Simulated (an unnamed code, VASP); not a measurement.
# Si4H2O in VASP and in the unnamed code

INCAR

```
PREC = Accurate ; ENCUT = 520
EDIFF = 1E-7 ; ISMEAR = 0
SIGMA = 0.05 ; LREAL = Auto
LASPH = T ; NELM = 60
ALGO = Normal ; ISIF = 2
LWAVE = F ; LCHARG = F
LDIPOL = T ; IDIPOL = 3
DIPOL = 0.5 0.5 0.456 ; GGA = PE
IVDW = 12 ; NBANDS = 68
```

Contents of KPOINTS:

```
Automatic mesh
0
Gamma
  3 3 1
```

The input POSCAR:

```
Si4H2O
1.0
    7.6671877233      0.0000000000      0.0000000000
   -3.8335938617      6.6399793440      0.0000000000
    0.0000000000      0.0000000000     26.3340384587
Si H O
16 8 4
Direct
    0.6666666667      0.3333333333      0.3584714139
    0.6666666667      0.8333333333      0.3584714139
    0.1666666667      0.3333333333      0.3584714139
    0.1666666667      0.8333333333      0.3584714139
    0.5000000000      0.5000000000      0.3881869120
    0.5000000000      0.0000000000      0.3881869120
    0.0000000000      0.5000000000      0.3881869120
    0.0000000000      0.0000000000      0.3881869120
    0.0025430686      0.4960339519      0.4751602262
   -0.0008303747     -0.0056329128      0.4781769897
    0.5033690346      0.4995804674      0.4784237488
    0.5005809626      0.0000616455      0.4773449720
    0.8395502718      0.6585418671      0.5076552243
    0.8355452533      0.1662523595      0.5061204483
    0.3322632889      0.6651680352      0.5059232697
    0.3331317417      0.1647701336      0.5075691304
    0.6653514983      0.3336342776      0.3014211010
    0.6661719087      0.8331931186      0.3014090201
    0.1688667030      0.3309264631      0.3014234071
    0.1665171389      0.8342554485      0.3014209472
    0.7877964797      0.6701517015      0.5933621087
    0.8254364426      0.2902965243      0.5831653888
    0.2181082020      0.6896900398      0.5838641204
    0.2669371321      0.1974940118      0.5905943345
    0.8669652325      0.6325653748      0.5696793733
    0.8481302610      0.1835010798      0.5704678930
    0.3157147861      0.6552501916      0.5703894939
    0.3437607961      0.1517277417      0.5710085466
```

Input for the unnamed code:

```yaml
crystal:
  lattice:
    - [7.6671877233, 0.0, 0.0]
    - [-3.8335938617, 6.639979344, 0.0]
    - [0.0, 0.0, 26.3340384587]
  atoms:
    - { symbol: Si, position: [0.6666666667, 0.3333333333, 0.3584714139] }
    - { symbol: Si, position: [0.6666666667, 0.8333333333, 0.3584714139] }
    - { symbol: Si, position: [0.1666666667, 0.3333333333, 0.3584714139] }
    - { symbol: Si, position: [0.1666666667, 0.8333333333, 0.3584714139] }
    - { symbol: Si, position: [0.5, 0.5, 0.388186912] }
    - { symbol: Si, position: [0.5, 0.0, 0.388186912] }
    - { symbol: Si, position: [0.0, 0.5, 0.388186912] }
    - { symbol: Si, position: [0.0, 0.0, 0.388186912] }
    - { symbol: Si, position: [0.0025430686, 0.4960339519, 0.4751602262] }
    - { symbol: Si, position: [-0.0008303747, -0.0056329128, 0.4781769897] }
    - { symbol: Si, position: [0.5033690346, 0.4995804674, 0.4784237488] }
    - { symbol: Si, position: [0.5005809626, 6.16455e-05, 0.477344972] }
    - { symbol: Si, position: [0.8395502718, 0.6585418671, 0.5076552243] }
    - { symbol: Si, position: [0.8355452533, 0.1662523595, 0.5061204483] }
    - { symbol: Si, position: [0.3322632889, 0.6651680352, 0.5059232697] }
    - { symbol: Si, position: [0.3331317417, 0.1647701336, 0.5075691304] }
    - { symbol: H, position: [0.6653514983, 0.3336342776, 0.301421101] }
    - { symbol: H, position: [0.6661719087, 0.8331931186, 0.3014090201] }
    - { symbol: H, position: [0.168866703, 0.3309264631, 0.3014234071] }
    - { symbol: H, position: [0.1665171389, 0.8342554485, 0.3014209472] }
    - { symbol: O, position: [0.8669652325, 0.6325653748, 0.5696793733] }
    - { symbol: O, position: [0.848130261, 0.1835010798, 0.570467893] }
    - { symbol: O, position: [0.3157147861, 0.6552501916, 0.5703894939] }
    - { symbol: O, position: [0.3437607961, 0.1517277417, 0.5710085466] }
    - { symbol: H, position: [0.7877964797, 0.6701517015, 0.5933621087] }
    - { symbol: H, position: [0.8254364426, 0.2902965243, 0.5831653888] }
    - { symbol: H, position: [0.218108202, 0.6896900398, 0.5838641204] }
    - { symbol: H, position: [0.2669371321, 0.1974940118, 0.5905943345] }
basis:
  ecutwfc: 420
kpoints:
  mp_grid: { grid: [3, 3, 1] }
hamiltonian:
  xc: pbe
  dispersion: d3bj
scf:
  occupations: { method: gaussian, width: 0.05 }
output:
  forces: true
  eigenvalues: true
  write_density: true
  volumetric_format: npy
efield:
  axis: 3
  dipole_correction: true
  ramp_width: 0.04
```

Alike in both runs: task single point; functional PBE; dispersion D3(BJ); k mesh 3 × 3 × 1; occupations gaussian, width 0.05 eV; no spin polarisation.

|  | VASP | unnamed code |
| --- | --- | --- |
| version | VASP 6.6.1 | unnamed code |
| potentials or method | VASP PAW PBE potentials, release 64 (Si, H, O) | scalar-relativistic, plane waves, PAW |
| plane-wave cutoff (eV) | 520 | 420 |
| valence electrons in the cell | 96 | 96 |

The unnamed code gave:

| Quantity | Value |
| --- | --- |
| gap on the k mesh at the Fermi level (eV) | 1.11 |
| least direct gap on the mesh (eV) | 1.11 |
| rms of the force components (eV/Å) | 0.318 |

Task: What did VASP give for the same quantities?

Result: gap on the k mesh at the Fermi level (eV): 1.11; least direct gap on the mesh (eV): 1.11; rms of the force components (eV/Å): 0.312.

How long it took:

|  | VASP | unnamed code |
| --- | --- | --- |
| wall time | not given | 8.9 s |
| run on | 1 core | 4 threads |
| processor | Intel Xeon 8259CL | AMD EPYC 9R45 (Zen 5) |
| launch command | `mpirun -np 1 vasp_std > vasp.out` | `dft run input.yaml --threads 4 --pin off --max-ram 10240MiB --backend cpu --events-out ev --progress --plain --runs-dir out` |

Each time is that of a single run on a shared host, so it is rough. A time includes anything else that the run computed. The unnamed code was a development build.
